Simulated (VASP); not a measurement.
# Gd (P6_3/mmc) in VASP: single point with PBE

Aim: the single point of Gd with PBE.

All numbers are computed with VASP 6.6.1; they aren't measurements. Logs are shortened: lines on timing, memory, paths and dates and some standing lists are left out, and cuts for length are marked.

## Step 1: The cell of the first run

Symmetry: P6_3/mmc, No. 194, hexagonal system. Conventional cell: a = 3.636 Å, b = 3.636 Å, c = 5.783 Å, α = 90.00°, β = 90.00°, γ = 120.00°. Within 4.7 Å of Gd (site symmetry -6m2) lie 12 Gd at 3.57 to 3.64 Å.

## Step 2: Single point, PBE, collinear spin, antiferromagnetic start

INCAR

```
SYSTEM = Gd
PREC = Accurate ; ENCUT = 600
EDIFF = 1E-6 ; ISMEAR = 0
SIGMA = 0.1 ; LREAL = .FALSE.
LASPH = .TRUE. ; NELM = 200
ALGO = Normal ; ISIF = 2
LWAVE = .FALSE. ; LCHARG = .FALSE.
ISPIN = 2 ; MAGMOM = 7 -7
LORBIT = 11 ; LMAXMIX = 6
GGA = PE ; NBANDS = 29
GGA_COMPAT = .FALSE.
```

KPOINTS

```
Automatic mesh
0
G
  6 6 4
  0 0 0
```

POSCAR

```
Gd
1.0
    3.6360000000      0.0000000000      0.0000000000
   -1.8180000000      3.1488683680      0.0000000000
    0.0000000000      0.0000000000      5.7826000000
Gd
2
Direct
    0.3333333330      0.6666666670      0.2500000000
    0.6666666670      0.3333333330      0.7500000000
```

Potentials or basis: VASP PAW PBE potentials, release 64 (Gd).

The run is started by

```
$ cat potpaw_PBE.64/Gd/POTCAR > POTCAR
$ mpirun -np 1 vasp_std > vasp.out
```

OUTCAR:

```text
SYSTEM = Gd
   PREC = Accurate
   ENCUT = 600
   EDIFF = 1E-6
   ISMEAR = 0
   LREAL = .FALSE.
   LASPH = .TRUE.
   NELM = 200
   ISIF = 2
   ISPIN = 2
   LORBIT = 11
   GGA = PE

 ion  position               nearest neighbor table
   1  0.333  0.667  0.250-
   2  0.667  0.333  0.750-

  LATTYP: Found a hexagonal cell.
 ALAT       =     3.6360000000
 C/A-ratio  =     1.5903740374

  Lattice vectors:

 A1 = (   3.6360000000,   0.0000000000,   0.0000000000)
 A2 = (  -1.8180000000,   3.1488683680,   0.0000000000)
 A3 = (   0.0000000000,   0.0000000000,   5.7826000000)

Analysis of symmetry for initial positions (statically):
=====================================================================
 Subroutine PRICEL returns:
 Original cell was already a primitive cell.

 Routine SETGRP: Setting up the symmetry group for a
 hexagonal supercell.

 Subroutine GETGRP returns: Found 24 space group operations
 (whereof 12 operations were pure point group operations)
 out of a pool of 24 trial point group operations.

The static configuration has the point symmetry D_3d.
 The point group associated with its full space group is D_6h.

Analysis of symmetry for dynamics (positions and initial velocities):
=====================================================================
 Subroutine PRICEL returns:
 Original cell was already a primitive cell.

 Routine SETGRP: Setting up the symmetry group for a
 hexagonal supercell.

 Subroutine GETGRP returns: Found 24 space group operations
 (whereof 12 operations were pure point group operations)
 out of a pool of 24 trial point group operations.

The dynamic configuration has the point symmetry D_3d.
 The point group associated with its full space group is D_6h.

Analysis of structural, dynamic, and magnetic symmetry:
=====================================================================
 Subroutine PRICEL returns:
 Original cell was already a primitive cell.

 Routine SETGRP: Setting up the symmetry group for a
 hexagonal supercell.

 Subroutine GETGRP returns: Found 24 space group operations
 (whereof 12 operations were pure point group operations)
 out of a pool of 24 trial point group operations.

The overall configuration has the point symmetry D_3d.
 The point group associated with its full space group is D_6h.

 Subroutine INISYM returns: Found 24 space group operations
 (whereof 12 operations are pure point group operations),
 and found     1 'primitive' translations

----------------------------------------------------------------------------------------

                                     Primitive cell

  volume of cell :      66.2066

  direct lattice vectors                    reciprocal lattice vectors
     3.636000000  0.000000000  0.000000000     0.275027503  0.158787203  0.000000000
    -1.818000000  3.148868368  0.000000000     0.000000000  0.317574406  0.000000000
     0.000000000  0.000000000  5.782600000     0.000000000  0.000000000  0.172932591

  length of vectors
     3.636000000  3.636000000  5.782600000     0.317574405  0.317574406  0.172932591

  position of ions in fractional coordinates (direct lattice)
     0.333333333  0.666666667  0.250000000
     0.666666667  0.333333333  0.750000000

  ion indices of the primitive-cell ions
   primitive index   ion index
                 1           1
                 2           2

----------------------------------------------------------------------------------------

 KPOINTS: Automatic mesh

Automatic generation of k-mesh.
 Grid dimensions read from file:
 generate k-points for:    6    6    4

 Generating k-lattice:

  Cartesian coordinates                     Fractional coordinates (reciprocal lattice)
     0.045837917  0.026464534  0.000000000     0.166666667  0.000000000  0.000000000
     0.000000000  0.052929068  0.000000000     0.000000000  0.166666667  0.000000000
     0.000000000  0.000000000  0.043233148     0.000000000  0.000000000  0.250000000

  Length of vectors
     0.052929068  0.052929068  0.043233148

  Shift w.r.t. Gamma in fractional coordinates (k-lattice)
     0.000000000  0.000000000  0.000000000

 Subroutine IBZKPT returns following result:
 ===========================================

 Found     21 irreducible k-points:

 Following reciprocal coordinates:
            Coordinates               Weight
  0.000000  0.000000  0.000000      1.000000
  0.166667 -0.000000  0.000000      6.000000
  0.333333 -0.000000  0.000000      6.000000
  0.500000  0.000000  0.000000      3.000000
  0.166667  0.166667  0.000000      6.000000
  0.333333  0.166667  0.000000     12.000000
[... 13 lines left out ...]
  0.333333  0.166667  0.500000     12.000000
  0.333333  0.333333  0.500000      2.000000
   k-points           NKPTS =     21   k-points in BZ     NKDIM =     21   number of bands    NBANDS=     29
   number of dos      NEDOS =    301   number of ions     NIONS =      2
   total plane-waves  NPLWV =  43200
   dimension x,y,z NGX =    30 NGY =   30 NGZ =   48
   dimension x,y,z NGXF=    60 NGYF=   60 NGZF=   96
   ions per type =               2
   NGX,Y,Z   is equivalent  to a cutoff of  13.72, 13.72, 13.80 a.u.
   NGXF,Y,Z  is equivalent  to a cutoff of  27.43, 27.43, 27.60 a.u.
 SYSTEM =  Gd
   PREC   = accura    normal or accurate (medium, high low for compatibility)
   ISTART =      0    job   : 0-new  1-cont  2-samecut
   ICHARG =      2    charge: 1-file 2-atom 10-const
   ISPIN  =      2    spin polarized calculation?
   LNONCOLLINEAR =      F non collinear calculations
   LSORBIT =      F    spin-orbit coupling
   LASPH  =      T    aspherical Exc in radial PAW
   ENCUT  =  600.0 eV  44.10 Ry    6.64 a.u.   7.26  7.26 11.55*2*pi/ulx,y,z
   NELM   =    200;   NELMIN=  2; NELMDL= -5     # of ELM steps
   EDIFF  = 0.1E-05   stopping-criterion for ELM
   LREAL  =      F    real-space projection
   EDIFFG = 0.1E-04   stopping-criterion for IOM
   NSW    =      0    number of steps for IOM
   IBRION =     -1    ionic relax: 0-MD 1-quasi-New 2-CG
   NFREE  =      0    steps in history (QN), initial steepest desc. (CG)
   ISIF   =      2    stress and relaxation
   ISYM   =      2    0-nonsym 1-usesym 2-fastsym
   POTIM  = 0.5000    time-step for ionic-motion
   TEBEG  =    0.0;   TEEND  =   0.0 temperature during run
   PSTRESS=    0.0 pullay stress
   NELECT =      36.0000    total number of electrons
   NUPDOWN=      -1.0000    fix difference up-down
   EMIN   =  10.00;   EMAX   =-10.00  energy-range for DOS
   EFERMI =   0.00;   METHOD = LEGACY
   ISMEAR =     0;   SIGMA  =   0.10  broadening in eV -4-tet -1-fermi 0-gaus
   EFERMI_NEDOS =   21; number of points for ismear=-14 and -15
   IALGO  =     38    algorithm
   IMIX   =      4    mixing-type and parameters
     AMIX     =   0.40;   BMIX     =  1.00
     AMIX_MAG =   1.60;   BMIX_MAG =  1.00
  volume/ion in A,a.u.               =      33.10       223.39
  Fermi-wavevector in a.u.,A,eV,Ry     =   1.336211  2.525073 24.292668  1.785461
  Thomas-Fermi vector in A             =   2.464856
   LORBIT       =     11    0 simple, 1 ext, 2 COOP (PROOUT), +10 PAW based schemes
   GGA     = PE    functional components
   LHFCALC =     F    Hartree Fock is set to
   AEXX    =    0.0000 exact exchange contribution
   IVDW    =     0    specifies the selected vdW correction
   LEPSILON=     F    determine dielectric tensor
   LRPA    =     F    only Hartree local field effects (RPA)
 spin polarized calculation
 Gauss-broadening in eV      SIGMA  =   0.10
  energy-cutoff  :      600.00
  volume of cell :       66.21
 maximum number of plane-waves:      2244
 NGX is ok and might be reduce to    30

 number of electron      35.9999994 magnetization      -0.0000000

 number of electron      35.9999994 magnetization       0.0000000

 Free energy of the ion-electron system (eV)
  ---------------------------------------------------
  ext. energy  EPLUGINS =         0.00000000
  ---------------------------------------------------
  free energy    TOTEN  =       -23.44264218 eV

  energy without entropy =      -23.42666272  energy(sigma->0) =      -23.43465245

 E-fermi :   2.9270     XC(G=0):  -9.9705

 val. band max:        2.8395877825   @ k =   0.1667   0.1667   0.0000
 cond. band min:       2.9601608806   @ k =   0.1667  -0.0000   0.5000
 fundamental gap:      0.1205730981
 Fermi energy:         2.9269716445

 spin component 1

 k-point     1 :       0.0000    0.0000    0.0000
  band No.  band energies     occupation
      1     -42.2430      1.00000
      2     -39.0220      1.00000
      3     -19.6905      1.00000
      4     -19.3852      1.00000
      5     -19.3851      1.00000
      6     -17.3007      1.00000
[... 21 lines left out ...]
     28       5.1172      0.00000
     29       5.8442      0.00000
[... 609 lines left out ...]
 k-point    21 :       0.3333    0.3333    0.5000
  band No.  band energies     occupation
      1     -42.2010      1.00000
      2     -38.9705      1.00000
      3     -19.7511      1.00000
      4     -19.7263      1.00000
      5     -19.5715      1.00000
      6     -17.4239      1.00000
[... 21 lines left out ...]
     28       4.2719      0.00000
     29       5.8964      0.00000
 Fermi energy:         2.9269716445

 spin component 2

 k-point     1 :       0.0000    0.0000    0.0000
  band No.  band energies     occupation
      1     -42.2430      1.00000
      2     -39.0220      1.00000
      3     -19.6905      1.00000
      4     -19.3852      1.00000
      5     -19.3851      1.00000
      6     -17.3007      1.00000
[... 21 lines left out ...]
     28       5.1172      0.00000
     29       5.8786      0.00000
[... 609 lines left out ...]
 k-point    21 :       0.3333    0.3333    0.5000
  band No.  band energies     occupation
      1     -42.2010      1.00000
      2     -38.9705      1.00000
      3     -19.7511      1.00000
      4     -19.7263      1.00000
      5     -19.5715      1.00000
      6     -17.4239      1.00000
[... 21 lines left out ...]
     28       4.2719      0.00000
     29       5.8954      0.00000

------------------------ aborting loop because EDIFF is reached ----------------------------------------

  FORCE on cell =-STRESS in cart. coord.  units (eV):
  Direction    XX          YY          ZZ          XY          YZ          ZX
  --------------------------------------------------------------------------------------
  -------------------------------------------------------------------------------------
  Total        0.3396274      0.3396274      0.9255846      0.0000000      0.0000000      0.0000000
  in kB        8.2188627      8.2188627     22.3988205      0.0000000      0.0000000      0.0000000
  external PRESSURE =      12.9455153 kB  Pullay stress =       0.0000000 kB

 VOLUME and BASIS-vectors are now :
 -----------------------------------------------------------------------------
  energy-cutoff  :      600.00
  volume of cell :       66.21
      direct lattice vectors                 reciprocal lattice vectors
     3.636000000  0.000000000  0.000000000     0.275027503  0.158787203  0.000000000
    -1.818000000  3.148868368  0.000000000     0.000000000  0.317574406  0.000000000
     0.000000000  0.000000000  5.782600000     0.000000000  0.000000000  0.172932591

 POSITION                                       TOTAL-FORCE (eV/Angst)
 -----------------------------------------------------------------------------------
     -0.00000      2.09925      1.44565        -0.000000      0.000000      0.000000
      1.81800      1.04962      4.33695         0.000000     -0.000000      0.000000
 -----------------------------------------------------------------------------------
    total drift:                               -0.000001      0.000001     -0.000000

  FREE ENERGIE OF THE ION-ELECTRON SYSTEM (eV)
  ---------------------------------------------------
  free  energy   TOTEN  =       -23.4426421783 eV

  energy  without entropy=      -23.4266627239  energy(sigma->0) =      -23.43465245

 total charge

# of ion       s       p       d       f       tot
--------------------------------------------------
    1        2.075   5.561   0.574   6.997  15.207
    2        2.075   5.561   0.574   6.997  15.207
--------------------------------------------------
tot          4.149  11.121   1.149  13.995  30.415

 magnetization (x)

# of ion       s       p       d       f       tot
--------------------------------------------------
    1        0.009  -0.070   0.199   6.800   6.938
    2       -0.009   0.070  -0.199  -6.800  -6.938
--------------------------------------------------
tot          0.000   0.000   0.000  -0.000  -0.000
```

Run time: 5.3 min. Hardware: 1 thread of Intel Xeon 8481C, shared host; peak memory 0.29 GiB.

What came out:

| Quantity | Value |
| --- | --- |
| Free energy | -23.4426 eV |
| Pressure | 1.3 GPa |
| Band gap on the k mesh | zero (filled and empty bands overlap) |
| Net moment | 0.00 μB per cell |
| Site moments | Gd +6.94, -6.94 μB |
| Valence electrons inside the program's atomic spheres | Gd 15.21 |

Levels at points of the mesh, in eV from the Fermi level:
Spin up:
| k point | band 16 | band 17 | band 18 | band 19 | band 20 | band 21 |
| --- | --- | --- | --- | --- | --- | --- |
| (0.00, 0.00, 0.00) | -4.64 | -1.92 | 0.47 | 0.51 | 0.59 | 0.59 |
| (0.50, 0.00, 0.00) | -1.81 | -1.10 | -0.91 | 0.29 | 0.55 | 0.59 |
| (0.00, 0.00, 0.50) | -3.43 | -2.73 | 0.22 | 0.47 | 0.62 | 0.62 |
| (0.50, 0.00, 0.50) | -1.90 | -1.62 | -0.25 | 0.42 | 0.49 | 0.59 |
Spin down:
```
           k point  band 14  band 15  band 16  band 17  band 18  band 19  band 20  band 21  band 22  band 23
(0.00, 0.00, 0.00)    -4.70    -4.69    -4.64    -1.92     0.47     0.51     0.59     0.59     0.67     0.67
(0.50, 0.00, 0.00)    -4.70    -4.67    -1.81    -1.10    -0.91     0.29     0.55     0.59     0.63     0.69
(0.00, 0.00, 0.50)    -4.70    -4.69    -3.43    -2.73     0.22     0.47     0.62     0.62     0.72     0.72
(0.50, 0.00, 0.50)    -4.70    -4.67    -1.90    -1.62    -0.25     0.42     0.49     0.59     0.63     0.65
```

Caveat: the antiferromagnetic order is the one typed at the start, and another may lie lower; spin-orbit coupling is left out, which moves the levels of the heavy elements; semilocal functionals describe open f shells poorly, which spoils levels, moments and volumes. The state reached can hang on the start; a lower one may exist.

The gap in the log of VASP goes by the Fermi energy; the results here count the filled bands.